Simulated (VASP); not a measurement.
# InGa14As16 (a cell with a defect) in VASP: a series of runs

InGa14As16 (a cell with a defect) is run at these levels: PBE; tasks: single point.

All numbers are computed with VASP 6.6.1; they aren't measurements. Logs are shortened: lines on timing, memory, paths and dates and some standing lists are left out, and cuts for length are marked.

## Step 1: The cell of the first run

The cell holds a defect, 31 atoms: a = 9.812 Å, b = 9.812 Å, c = 9.812 Å, α = 109.47°, β = 109.47°, γ = 109.47°.

## Step 2: Single point, PBE

INCAR

```
ALGO = Normal
EDIFF = 1E-6
ENCUT = 400
GGA = PE
GGA_COMPAT = False
ISIF = 2
ISMEAR = -1
LASPH = True
LCHARG = False
LREAL = Auto
LWAVE = False
NBANDS = 158
NELECT = 278.0
NELM = 120
PREC = Accurate
SIGMA = 0.01
```

KPOINTS

```
k-points
0
Gamma
  1 1 1
```

POSCAR

```
InGa14As16
1.0
   -5.6649742000      5.6649742000     -5.6649742000
    5.6649742000      5.6649742000      5.6649742000
    5.6649742000     -5.6649742000     -5.6649742000
In Ga As
1 14 16
Direct
    0.1488902633      0.1491727888      0.3293565750
    0.0182278853      0.2499532125      0.7515162205
    0.0037660366      0.4924005656      0.5025537451
   -0.0217954214      0.7057942117      0.2345081289
    0.2496796014      0.0191834943      0.7516375803
    0.2814230822      0.5278878410      0.2500351193
    0.2133913514      0.7667061396     -0.0177252352
    0.4918878536      0.0039935751      0.5022232052
    0.5265274641      0.2819104631      0.2492103141
    0.4886289685      0.4897148517     -0.0316466578
    0.5000435836      0.7364312445      0.7609069076
    0.7050050643     -0.0201158904      0.2350491729
    0.7667451513      0.2144967403     -0.0171005192
    0.7351872847      0.5002009541      0.7602600379
    0.7636083321      0.7636076260      0.5106644616
    0.0081544943      0.0085831812      0.7856852199
   -0.0246909333      0.2244054351      0.4764786925
    0.0131250377      0.4695712471      0.2480851546
   -0.0285002181      0.7697557563      0.0123069404
    0.2240451510     -0.0245373580      0.4765124085
    0.2486146362      0.2497842797      0.1390258759
    0.2562972838      0.5294990576     -0.0114139973
    0.2493224947      0.7597962229      0.7405632139
    0.4677575584      0.0135724360      0.2474754430
    0.5292154729      0.2575699286     -0.0114505376
    0.4474643503      0.4483314328      0.6904446273
    0.5125060411      0.7674771052      0.5211205551
    0.7695255699     -0.0271869729      0.0130224777
    0.7589598555      0.2496695395      0.7405722166
    0.7665753359      0.5121431091      0.5204279659
    0.7273570637      0.7285746332      0.2371589795
```

Potentials or basis: VASP PAW PBE potentials, release 64 (In_d, Ga_d, As).

Started as:

```bash
> cat potpaw_PBE.64/In_d/POTCAR potpaw_PBE.64/Ga_d/POTCAR potpaw_PBE.64/As/POTCAR > POTCAR
> mpirun -np 1 vasp_gam > vasp.out
```

OUTCAR:

```text
EDIFF = 1E-6
   ENCUT = 400
   GGA = PE
   ISIF = 2
   ISMEAR = -1
   LASPH = True
   LREAL = Auto
   NELECT = 278.0
   NELM = 120
   PREC = Accurate

 ion  position               nearest neighbor table
   1  0.149  0.149  0.329-  21 2.69  17 2.70  20 2.70  26 3.19  28 3.30  19 3.30
   2  0.018  0.250  0.752-  16 2.48  22 2.50  17 2.50  29 2.51
   3  0.004  0.492  0.503-  30 2.46  17 2.46  18 2.47  23 2.47
   4  0.978  0.706  0.235-  19 2.45  20 2.49  18 2.49  31 2.55
   5  0.250  0.019  0.752-  16 2.47  20 2.50  25 2.50  23 2.51
   6  0.281  0.528  0.250-  21 2.44  27 2.45  18 2.49  22 2.50
   7  0.213  0.767  0.982-  23 2.49  19 2.50  24 2.51  22 2.52
   8  0.492  0.004  0.502-  27 2.46  20 2.46  24 2.47  29 2.47
   9  0.527  0.282  0.249-  21 2.44  30 2.45  24 2.49  25 2.50
  10  0.489  0.490  0.968-  31 2.46  26 2.49  22 2.50  25 2.50
  11  0.500  0.736  0.761-  28 2.49  26 2.49  23 2.49  27 2.51
  12  0.705  0.980  0.235-  28 2.45  17 2.49  24 2.49  31 2.55
  13  0.767  0.214  0.983-  28 2.49  29 2.49  18 2.51  25 2.52
  14  0.735  0.500  0.760-  19 2.49  26 2.49  29 2.50  30 2.51
  15  0.764  0.764  0.511-  31 2.47  30 2.51  27 2.51  16 2.52
  16  0.008  0.009  0.786-   5 2.47   2 2.48  15 2.52
  17  0.975  0.224  0.476-   3 2.46  12 2.49   2 2.50   1 2.70
  18  0.013  0.470  0.248-   3 2.47   4 2.49   6 2.49  13 2.51
  19  0.971  0.770  0.012-   4 2.45  14 2.49   7 2.50   1 3.30
  20  0.224  0.975  0.477-   8 2.46   4 2.49   5 2.50   1 2.70
  21  0.249  0.250  0.139-   6 2.44   9 2.44   1 2.69
  22  0.256  0.529  0.989-  10 2.50   2 2.50   6 2.50   7 2.52
  23  0.249  0.760  0.741-   3 2.47   7 2.49  11 2.49   5 2.51
  24  0.468  0.014  0.247-   8 2.47   9 2.49  12 2.49   7 2.51
  25  0.529  0.258  0.989-  10 2.50   9 2.50   5 2.50  13 2.52
  26  0.447  0.448  0.690-  10 2.49  14 2.49  11 2.49   1 3.19
  27  0.513  0.767  0.521-   6 2.45   8 2.46  11 2.51  15 2.51
  28  0.770  0.973  0.013-  12 2.45  11 2.49  13 2.49   1 3.30
  29  0.759  0.250  0.741-   8 2.47  13 2.49  14 2.50   2 2.51
  30  0.767  0.512  0.520-   9 2.45   3 2.46  14 2.51  15 2.51
  31  0.727  0.729  0.237-  10 2.46  15 2.47   4 2.55  12 2.55

  LATTYP: Found a body centered cubic cell.
 ALAT       =    11.3299484000

  Lattice vectors:

 A1 = (  -5.6649742000,   5.6649742000,  -5.6649742000)
 A2 = (   5.6649742000,   5.6649742000,   5.6649742000)
 A3 = (   5.6649742000,  -5.6649742000,  -5.6649742000)

Analysis of symmetry for initial positions (statically):
=====================================================================
 Subroutine PRICEL returns:
 Original cell was already a primitive cell.

 Routine SETGRP: Setting up the symmetry group for a
 body centered cubic supercell.

[... 160 lines left out ...]
   POTIM  = 0.5000    time-step for ionic-motion
   TEBEG  =    0.0;   TEEND  =   0.0 temperature during run
   PSTRESS=    0.0 pullay stress
   NELECT =     278.0000    total number of electrons
   NUPDOWN=      -1.0000    fix difference up-down
   EMIN   =  10.00;   EMAX   =-10.00  energy-range for DOS
   EFERMI =   0.00;   METHOD = LEGACY
   ISMEAR =    -1;   SIGMA  =   0.01  broadening in eV -4-tet -1-fermi 0-gaus
   EFERMI_NEDOS =   21; number of points for ismear=-14 and -15
   IALGO  =     38    algorithm
   IMIX   =      4    mixing-type and parameters
     AMIX     =   0.40;   BMIX     =  1.00
     AMIX_MAG =   1.60;   BMIX_MAG =  1.00
  volume/ion in A,a.u.               =      23.46       158.30
  Fermi-wavevector in a.u.,A,eV,Ry     =   1.188152  2.245281 19.207400  1.411704
  Thomas-Fermi vector in A             =   2.324287
   LORBIT       =      0    0 simple, 1 ext, 2 COOP (PROOUT), +10 PAW based schemes
   GGA     = PE    functional components
   LHFCALC =     F    Hartree Fock is set to
   AEXX    =    0.0000 exact exchange contribution
   IVDW    =     0    specifies the selected vdW correction
   LEPSILON=     F    determine dielectric tensor
   LRPA    =     F    only Hartree local field effects (RPA)
 non-spin polarized calculation
  energy-cutoff  :      400.00
  volume of cell :      727.20
 maximum number of plane-waves:      6558
 NGX is ok and might be reduce to    64
   NGX = 31   NGY = 31   NGZ = 31

 number of electron     278.0000022 magnetization

 Free energy of the ion-electron system (eV)
  ---------------------------------------------------
  ext. energy  EPLUGINS =         0.00000000
  ---------------------------------------------------
  free energy    TOTEN  =      -109.68798925 eV

  energy without entropy =     -109.68798917  energy(sigma->0) =     -109.68798921

 E-fermi :   4.1827     XC(G=0):  -9.5901

 val. band max:        4.0220265307   @ k =   0.0000   0.0000   0.0000
 cond. band min:       4.3431366327   @ k =   0.0000   0.0000   0.0000
 fundamental gap:      0.3211101021
 Fermi energy:         4.1827155427

 k-point     1 :       0.0000    0.0000    0.0000
  band No.  band energies     occupation
      1     -11.2007      2.00000
      2     -11.1982      2.00000
      3     -11.1872      2.00000
      4     -11.1850      2.00000
      5     -11.1810      2.00000
      6     -11.1805      2.00000
[... 143 lines left out ...]
    150       6.3492      0.00000
    151       6.4314      0.00000
 [bands above 151 left out]

------------------------ aborting loop because EDIFF is reached ----------------------------------------

  FORCE on cell =-STRESS in cart. coord.  units (eV):
  Direction    XX          YY          ZZ          XY          YZ          ZX
  --------------------------------------------------------------------------------------
  -------------------------------------------------------------------------------------
  Total       30.4227739     33.8555687     30.2431224     -0.9685481      1.0427543      0.4257318
  in kB       67.0278968     74.5910800     66.6320859     -2.1339192      2.2974114      0.9379786
  external PRESSURE =      69.4170209 kB  Pullay stress =       0.0000000 kB

 VOLUME and BASIS-vectors are now :
 -----------------------------------------------------------------------------
  energy-cutoff  :      400.00
  volume of cell :      727.20
      direct lattice vectors                 reciprocal lattice vectors
    -5.664974200  5.664974200 -5.664974200     0.000000000  0.088261655 -0.088261655
     5.664974200  5.664974200  5.664974200     0.088261655  0.088261655  0.000000000
     5.664974200 -5.664974200 -5.664974200     0.088261655  0.000000000 -0.088261655

 POSITION                                       TOTAL-FORCE (eV/Angst)
 -----------------------------------------------------------------------------------
      1.86740     -0.17728     -1.86420        -0.032714     -0.017617      0.025736
      5.57004     -2.73808     -2.94460        -0.030010     -0.011224      0.009267
      5.61506     -0.03618     -0.07885        -0.013967      0.001405      0.002061
     -0.21472      8.21133     -2.87168         0.015878     -0.044568      0.010281
      2.95225     -2.73490     -5.56376        -0.007332     -0.011529      0.028992
      2.81266      3.16828     -0.02023        -0.020878     -0.007120      0.027792
[... 23 lines left out ...]
      1.50686      4.29570     -4.38956        -0.004258     -0.005677     -0.066096
      1.35040      6.90432     -1.33660        -0.034816      0.033499      0.034041
 -----------------------------------------------------------------------------------
    total drift:                                0.020343      0.020524     -0.029621

  FREE ENERGIE OF THE ION-ELECTRON SYSTEM (eV)
  ---------------------------------------------------
  free  energy   TOTEN  =      -109.6879892480 eV

  energy  without entropy=     -109.6879891742  energy(sigma->0) =     -109.68798921
```

OSZICAR:

```text
N       E                     dE             d eps       ncg     rms          rms(c)
DAV:   1     0.419014541218E+04    0.41901E+04   -0.10510E+05   340   0.244E+03
DAV:   2     0.104795131035E+04   -0.31422E+04   -0.30610E+04   316   0.734E+02
DAV:   3     0.335881360567E+02   -0.10144E+04   -0.96977E+03   392   0.256E+02
DAV:   4    -0.102065274212E+03   -0.13565E+03   -0.12963E+03   376   0.880E+01
DAV:   5    -0.112516913916E+03   -0.10452E+02   -0.10252E+02   408   0.270E+01    0.129E+01
DAV:   6    -0.109942113005E+03    0.25748E+01   -0.10213E+01   424   0.150E+01    0.684E+00
DAV:   7    -0.109673977476E+03    0.26814E+00   -0.38111E+00   376   0.676E+00    0.235E+00
DAV:   8    -0.109667330642E+03    0.66468E-02   -0.66656E-01   360   0.104E+01    0.964E-01
DAV:   9    -0.109685972936E+03   -0.18642E-01   -0.19414E-01   384   0.248E+00    0.586E-01
DAV:  10    -0.109686556574E+03   -0.58364E-03   -0.59628E-02   440   0.152E+00    0.472E-01
DAV:  11    -0.109687658447E+03   -0.11019E-02   -0.15257E-02   360   0.783E-01    0.197E-01
DAV:  12    -0.109687917901E+03   -0.25945E-03   -0.32643E-03   480   0.590E-01    0.110E-01
DAV:  13    -0.109687980909E+03   -0.63008E-04   -0.11441E-03   456   0.222E-01    0.371E-02
DAV:  14    -0.109687986134E+03   -0.52253E-05   -0.16725E-04   440   0.778E-02    0.264E-02
DAV:  15    -0.109687986132E+03    0.23283E-08   -0.41072E-05   368   0.665E-02    0.962E-03
DAV:  16    -0.109687989265E+03   -0.31334E-05   -0.19829E-05   344   0.486E-02    0.107E-02
DAV:  17    -0.109687989248E+03    0.17477E-07   -0.59561E-06   272   0.261E-02
   1 F= -.10968799E+03 E0= -.10968799E+03  d E =-.738010E-07
```

Wall time 3 min (1 thread of AMD EPYC 7R43 (Zen 3), shared host); peak memory 0.53 GiB.

What came out:

```
Free energy   : -109.6880 eV
Largest force : 0.113 eV/Å
```

Forces in eV/Å, atoms in the order of the input:
```
In  -0.033 -0.018  0.026
Ga  -0.030 -0.011  0.009
Ga  -0.014  0.001  0.002
Ga   0.016 -0.045  0.010
Ga  -0.007 -0.012  0.029
Ga  -0.021 -0.007  0.028
Ga  -0.019 -0.014 -0.013
Ga  -0.002  0.000  0.008
Ga  -0.026 -0.008  0.023
Ga  -0.008  0.022  0.001
Ga  -0.004 -0.009 -0.003
Ga  -0.022 -0.051 -0.009
Ga   0.026 -0.008  0.027
Ga  -0.001 -0.010 -0.007
Ga   0.046  0.013 -0.033
As   0.023 -0.028 -0.033
As   0.002  0.040 -0.036
As   0.015  0.006  0.000
As  -0.006  0.040  0.030
As   0.036  0.036  0.027
As   0.079 -0.029 -0.075
As  -0.009  0.012 -0.015
As  -0.020  0.008 -0.005
As   0.012  0.012 -0.031
As   0.010  0.013  0.003
As  -0.030 -0.036  0.029
As   0.055  0.004  0.011
As  -0.030  0.031  0.001
As   0.002  0.019  0.028
As  -0.004 -0.006 -0.066
As  -0.035  0.033  0.034
```

Caveat: the k points lie up to 0.78 Å⁻¹ apart; the cell carries a net charge on a neutralising background, which shifts energy and pressure; the cell is charged against a uniform background, so pressure and absolute levels hang on convention; spin-orbit coupling is left out, which moves the levels of the heavy elements.

## Step 3: Single point, PBE

INCAR

```
  ALGO = Normal
  EDIFF = 1E-6
  ENCUT = 400
  GGA = PE
  GGA_COMPAT = F
  ISIF = 2
  ISMEAR = -1
  LASPH = T
  LCHARG = T
  LELF = T
  LREAL = Auto
  LVHAR = T
  LWAVE = F
  NBANDS = 158
  NELECT = 278.0
  NELM = 120
  PREC = Accurate
  SIGMA = 0.01
```

KPOINTS is that of step 2.

POSCAR

```
InGa14As16
1.0
   -5.6649742000      5.6649742000     -5.6649742000
    5.6649742000      5.6649742000      5.6649742000
    5.6649742000     -5.6649742000     -5.6649742000
In Ga As
1 14 16
Direct
    0.2229373790      0.2240354422      0.4353032182
    0.0003978835      0.2373422107      0.7418770769
   -0.0036945446      0.4952603315      0.4942104591
   -0.0133747299      0.7259626178      0.2286677669
    0.2362655067      0.0014794419      0.7418257968
    0.2612057792      0.5023343266      0.2427167276
    0.2253563661      0.7522579714     -0.0128358925
    0.4942310240     -0.0026512036      0.4941978377
    0.5012863960      0.2623287322      0.2427548567
    0.4896827244      0.4907569570     -0.0208637314
    0.5056040679      0.7555549856      0.7591283470
    0.7248758520     -0.0123127657      0.2286145451
    0.7511568190      0.2264439263     -0.0128401291
    0.7544985818      0.5067204896      0.7591507654
    0.7563526944      0.7574162474      0.4984278657
   -0.0049392105     -0.0038835128      0.7671541558
   -0.0222911871      0.2373793688      0.4838685761
    0.0007801448      0.4843289489      0.2427703025
   -0.0131106511      0.7737244417      0.0010375158
    0.2363500614     -0.0211763542      0.4838647809
    0.2245889310      0.2256541610      0.1671950245
    0.2466757925      0.5063076015     -0.0132439262
    0.2447027914      0.7503932675      0.7399291421
    0.4832494206      0.0018493465      0.2427485018
    0.5052190705      0.2477563799     -0.0132248616
    0.4864082170      0.4874849209      0.7264699458
    0.5020146429      0.7541604514      0.5029476568
    0.7726257606     -0.0120319171      0.0009679656
    0.7493224771      0.2457979420      0.7399476771
    0.7531334388      0.5031164131      0.5029765184
    0.7364666374      0.7375474014      0.2327942641
```

Potentials or basis: VASP PAW PBE potentials, release 64 (In_d, Ga_d, As).

Started as:

```bash
> cat potpaw_PBE.64/In_d/POTCAR potpaw_PBE.64/Ga_d/POTCAR potpaw_PBE.64/As/POTCAR > POTCAR
> mpirun -np 1 vasp_gam > vasp.out
```

It took 3.6 min on 1 thread of AMD EPYC 7R43 (Zen 3), shared host; peak memory 0.54 GiB.

Results (log left out):

| Property | Result |
| --- | --- |
| Free energy | -109.7808 eV |
| Largest force | 0.045 eV/Å |

Forces on the atoms (eV/Å):
```
In  -0.008  0.001  0.008
Ga   0.004  0.001 -0.002
Ga   0.008 -0.001  0.006
Ga   0.000 -0.004 -0.002
Ga   0.002  0.001 -0.005
Ga   0.002  0.005  0.002
Ga  -0.003  0.000  0.004
Ga  -0.003 -0.001 -0.006
Ga  -0.003  0.004 -0.004
Ga   0.002 -0.005 -0.002
Ga  -0.002 -0.001 -0.001
Ga   0.003 -0.004 -0.001
Ga  -0.003  0.000  0.004
Ga   0.000 -0.002  0.001
Ga  -0.008  0.005  0.007
As   0.018 -0.038 -0.017
As  -0.008  0.000  0.010
As  -0.006  0.000 -0.007
As   0.024  0.028  0.015
As  -0.012 -0.005  0.002
As  -0.011 -0.017  0.009
As   0.012  0.001  0.005
As   0.001  0.001  0.007
As   0.009 -0.001  0.007
As  -0.007  0.003 -0.014
As   0.010 -0.001 -0.004
As   0.013 -0.004  0.010
As  -0.020  0.029 -0.021
As  -0.009  0.003 -0.004
As  -0.006 -0.003 -0.008
As   0.002  0.004  0.000
```

Levels at points of the mesh, in eV from the Fermi level:
| k point | band 135 | band 136 | band 137 | band 138 | band 139 | band 140 | band 141 | band 142 | band 143 | band 144 |
| --- | --- | --- | --- | --- | --- | --- | --- | --- | --- | --- |
| (0.00, 0.00, 0.00) | -1.09 | -1.08 | -0.27 | -0.23 | -0.20 | 0.20 | 0.81 | 0.84 | 0.96 | 1.05 |

Caveat: the k points lie up to 0.78 Å⁻¹ apart; the cell carries a net charge on a neutralising background, which shifts energy and pressure; the cell is charged against a uniform background, so pressure and absolute levels hang on convention; spin-orbit coupling is left out, which moves the levels of the heavy elements.
